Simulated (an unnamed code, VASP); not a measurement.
Two plane-wave programs on TaS2

The input INCAR:

```
PREC = Accurate
ENCUT = 400
EDIFF = 1E-6
ISMEAR = 0
SIGMA = 0.04
LREAL = F
LASPH = T
NELM = 120
ALGO = Normal
ISIF = 2
LWAVE = F
LCHARG = F
LDIPOL = T
IDIPOL = 3
DIPOL = 0.5 0.5 0.426
GGA = PE
IVDW = 12
NBANDS = 18
GGA_COMPAT = F
NELMDL = -8
```

KPOINTS

```
Automatic mesh
0
Gamma
  12 12 1
```

POSCAR

```
TaS2
1.0
    3.2056406518      0.0000000000      0.0000000000
   -1.6028203259      2.7761662399      0.0000000000
    0.0000000000      0.0000000000     21.3200000000
S Ta
2 1
Direct
    0.6666666667      0.3333333333      0.3511267802
    0.6666666667      0.3333333333      0.5012502474
    0.3333333333      0.6666666667      0.4263169988
```

Input for the unnamed code:

```yaml
crystal:
  lattice:
    - [3.2056406518, 0.0, 0.0]
    - [-1.6028203259, 2.7761662399, 0.0]
    - [0.0, 0.0, 21.32]
  atoms:
    - { symbol: S, position: [0.6666666667, 0.3333333333, 0.3511267802] }
    - { symbol: Ta, position: [0.3333333333, 0.6666666667, 0.4263169988] }
    - { symbol: S, position: [0.6666666667, 0.3333333333, 0.5012502474] }
basis:
  ecutwfc: 420
kpoints:
  mp_grid: { grid: [12, 12, 1] }
hamiltonian:
  xc: pbe
  dispersion: d3bj
  pseudopotentials: { kind: paw, paw: { folder: soft_1 } }
scf:
  occupations: { method: gaussian, width: 0.04 }
  n_extra_bands: 7
  max_iter: 160
output:
  forces: true
  eigenvalues: true
  write_density: true
  write_potential: true
  elf: true
  volumetric_format: npy
efield:
  axis: 3
  dipole_correction: true
```

Alike in both runs: task single point; functional PBE; dispersion D3(BJ); k mesh 12 × 12 × 1; occupations gaussian, width 0.04 eV; no spin polarisation.

|  | VASP | unnamed code |
| --- | --- | --- |
| version | VASP 6.6.1 | unnamed code |
| potentials or method | VASP PAW PBE potentials, release 64 (S, Ta_pv), cutoff 400 eV | scalar-relativistic, plane waves, PAW |
| valence electrons in the cell | 23 | 25 |

|  | VASP | unnamed code | unnamed code less VASP |
| --- | --- | --- | --- |
| gap on the k mesh at the Fermi level (eV) | none | none | - |
| rms of the force components (eV/Å) | 0.033 | 0.031 | -0.0014 |

A gap of «none» marks a metal or a gap that the smearing closes. VASP's potentials hold 23 valence electrons a cell and the unnamed code's 25, so a difference there can come from the potentials and not from the codes. The unnamed code's warnings: xc potential rough in thin density.

Neither program's run includes spin-orbit coupling.

Cost of the runs:

- unnamed code: 6.3 s of wall time on 2 threads of an Intel Xeon Platinum 8488C (Sapphire Rapids), started by `dft run input.yaml --threads 2 --pin off --max-ram 5120MiB --backend cpu --events-out ev --progress --plain --runs-dir out`.

Each run was timed once on a host shared with other jobs, which can slow it. A time includes anything else that the run computed. The unnamed code was a development build. These times show the scale of the cost.
